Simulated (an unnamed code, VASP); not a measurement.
**Pt in VASP and in the unnamed code**

```
CELL_PARAMETERS angstrom
0.00000 1.94743 1.94743
1.94743 0.00000 1.94743
1.94743 1.94743 0.00000
ATOMIC_POSITIONS crystal
Pt 0.00000 0.00000 0.00000
```

Alike in both runs: task single point; functional LDA; k mesh 14 × 14 × 14; occupations fermi-dirac, width 0.1 eV; no spin polarisation.

```csv
,VASP,unnamed code
version,VASP 6.6.1,unnamed code
potentials or method,"VASP PAW LDA potentials, release 64 (Pt), cutoff 520 eV","plane waves (600 eV) with PAW, scalar-relativistic"
valence electrons in the cell,10,18
```

The unnamed code gave:

| Item | Value |
| --- | --- |
| pressure (GPa) | 0.0 |

Task: Which values does VASP return?

Result: Pressure (GPa): 0.8.

LDA's correlation is that of Perdew and Zunger in VASP and of Perdew and Wang (1992) in the unnamed code. VASP's potentials hold 10 valence electrons a cell and the unnamed code's 18, so a difference there can come from the potentials and not from the codes.

Spin-orbit coupling is off throughout.

Run times:

|  | VASP | unnamed code |
| --- | --- | --- |
| wall time | not given | 0.9 s |
| run on | 1 core | 2 threads |
| processor | Intel Xeon Platinum 8559C (Emerald Rapids) | Arm Neoverse V2 |
| launch command | `mpirun -np 1 vasp_std > vasp.out` | `dft run input.yaml --threads 2 --pin off --max-ram 5120MiB --backend cpu --events-out ev --progress --plain --runs-dir out` |

Each run was timed once on a shared host, so it is rough. A run may also have computed things that aren't shown. The unnamed code was a development build.
